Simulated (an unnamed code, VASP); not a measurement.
## TiSb in VASP and in the unnamed code

File INCAR:

```
SYSTEM = TiSb
PREC = Accurate ; ENCUT = 520
EDIFF = 1E-8 ; ISMEAR = -1
SIGMA = 0.03 ; LREAL = .FALSE.
LASPH = .TRUE. ; NELM = 80
ALGO = Normal ; ISIF = 2
LWAVE = .FALSE. ; LCHARG = .FALSE.
GGA = CA ; LEFG = .TRUE.
NBANDS = 25
```

The input KPOINTS:

```
regular mesh
0
G
  12 12 7
  0 0 0
```

The input POSCAR:

```
TiSb
1.0
    4.1032991169      0.0000000000      0.0000000000
   -2.0516495585      3.5535612746      0.0000000000
    0.0000000000      0.0000000000      6.2836000000
Ti Sb
2 2
Direct
    0.0000000000      0.0000000000      0.0000000000
    0.0000000000      0.0000000000      0.5000000000
    0.3333333333      0.6666666667      0.2500000000
    0.6666666667      0.3333333333      0.7500000000
```

Input for the unnamed code:

```yaml
crystal:
  lattice:
    - [4.1032991169, 0.0, 0.0]
    - [-2.0516495585, 3.5535612746, 0.0]
    - [0.0, 0.0, 6.2836]
  atoms:
    - { symbol: Ti, position: [0.0, 0.0, 0.0] }
    - { symbol: Ti, position: [0.0, 0.0, 0.5] }
    - { symbol: Sb, position: [0.3333333333, 0.6666666667, 0.25] }
    - { symbol: Sb, position: [0.6666666667, 0.3333333333, 0.75] }
kpoints:
  mp_grid: { grid: [12, 12, 7] }
  band_path:
    path:
      - [0.0, 0.0, 0.0]
      - [0.5, 0.0, 0.0]
      - [0.3333333333, 0.3333333333, 0.0]
      - [0.0, 0.0, 0.0]
      - [0.0, 0.0, 0.5]
      - [0.5, 0.0, 0.5]
      - [0.3333333333, 0.3333333333, 0.5]
      - [0.0, 0.0, 0.5]
      - [0.5, 0.0, 0.5]
    npoints: 14
scf:
  occupations: { method: fermi_dirac, width: 0.03 }
hamiltonian:
  xc: lda
  pseudopotentials: { kind: paw }
output:
  forces: true
  stress: true
  eigenvalues: true
  efg: { contact_densities: true }
  populations: true
  bader: true
  dos: { projected: true, de: 0.2, e_range: [-14, 8] }
  write_density: true
  write_potential: true
  elf: true
  volumetric_format: npy
```

Alike in both runs: task electric field gradients; functional LDA; k mesh 12 × 12 × 7; occupations fermi-dirac, width 0.03 eV; no spin polarisation.

|  | VASP | unnamed code |
| --- | --- | --- |
| version | VASP 6.6.1 | unnamed code |
| potentials or method | VASP PAW LDA potentials, release 64 (Ti_sv, Sb) | PAW with the unnamed code's default frozen-core files, scalar-relativistic |
| plane-wave cutoff (eV) | 520 | 420 |
| valence electrons in the cell | 34 | 54 |

VASP gave:

```
pressure (GPa)                                                : -8.3
traceless stress, the component that is largest in VASP (GPa) : -0.35
size of Vzz on the site where it differs most (V/Å²)          : 51.8
```

Q: Estimate the unnamed code's values.

A: Pressure (GPa): -8.5; traceless stress, the component that is largest in VASP (GPa): -0.38; size of Vzz on the site where it differs most (V/Å²): 55.1.

LDA's correlation is that of Perdew and Zunger in VASP and of Perdew and Wang (1992) in the unnamed code. VASP's potentials hold 34 valence electrons a cell and the unnamed code's 54, so a difference there can come from the potentials and not from the codes.

Neither program's run includes spin-orbit coupling.

Run times:

|  | VASP | unnamed code |
| --- | --- | --- |
| wall time | not given | 55 s |
| run on | 1 core | 1 thread |
| processor | Intel Xeon 6975P-C (Granite Rapids) | Arm Neoverse V1 |
| launch command | `mpirun -np 1 vasp_std > vasp.out` | `dft run input.yaml --threads 1 --pin off --max-ram 4096MiB --backend cpu --events-out ev --progress --plain --runs-dir out` |

Each run was timed once on a shared host, so it is rough. A time includes anything else that the run computed. The unnamed code was a development build. These times show the scale of the cost.
